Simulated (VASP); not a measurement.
Here is a VASP 6.6.1 calculation.

File INCAR:

```
SYSTEM = HfN
PREC = Accurate
ENCUT = 640
EDIFF = 1E-6
ISMEAR = 0
SIGMA = 0.05
LREAL = .FALSE.
LASPH = .TRUE.
NELM = 300
ALGO = Normal
ISIF = 2
LWAVE = .FALSE.
LCHARG = .FALSE.
LDIPOL = .TRUE.
IDIPOL = 3
DIPOL = 0.5 0.5 0.499
GGA = CA
NBANDS = 48
GGA_COMPAT = .FALSE.
NELMDL = -8
AMIX = 0.1
BMIX = 1E-4
AMIX_MAG = 0.4
BMIX_MAG = 1E-4
KPAR = 4
```

The input KPOINTS:

```
Automatic mesh
0
G
  9 9 1
  0 0 0
```

Contents of POSCAR:

```
HfN
1.0
    3.1947084361      0.0000000000      0.0000000000
   -1.5973542181      2.7666986634      0.0000000000
    0.0000000000      0.0000000000     31.7381083532
N Hf
5 5
Direct
    0.3333333333      0.6666666667      0.3150786395
    0.0000000000      0.0000000000      0.3972659150
    0.6666666667      0.3333333333      0.4794531811
    0.3333333333      0.6666666667      0.5595625110
    0.0000000000      0.0000000000      0.6402391748
    0.6666666667      0.3333333333      0.3561722772
    0.3333333333      0.6666666667      0.4383595434
    0.0000000000      0.0000000000      0.5189099879
    0.6666666667      0.3333333333      0.6010171379
    0.3333333333      0.6666666667      0.6789657971
```

Potentials or basis: VASP PAW LDA potentials, release 64 (N, Hf_pv).

Run with:

```sh
$ cat potpaw_LDA.64/N/POTCAR potpaw_LDA.64/Hf_pv/POTCAR > POTCAR
$ mpirun -np 4 vasp_std > vasp.out
```

Q: Estimate the band gap on the k mesh.

A: Zero (an odd number of electrons rules out a gap without spin polarisation).

Q: What does it give for the largest force?

A: 6.669 eV/Å.

Forces in eV/Å, atoms in the order of the input:
```
N    0.000  0.000  5.512
N    0.000  0.000  1.351
N    0.000  0.000 -0.363
N    0.000  0.000  0.039
N    0.000  0.000 -0.011
Hf   0.000  0.000 -6.669
Hf   0.000  0.000  0.235
Hf   0.000  0.000 -0.021
Hf   0.000  0.000 -0.004
Hf   0.000  0.000 -0.069
```

Caveat: spin-orbit coupling is left out, which moves the levels of the heavy elements; an odd number of electrons without spin polarisation forces a metal; a magnetic or distorted state may lie lower.

The LDA single point behind this (10 atoms in its input) needed 8.1 min of wall time on 4 MPI ranks of Intel Xeon 6975P-C (Granite Rapids). The host was shared with other jobs.
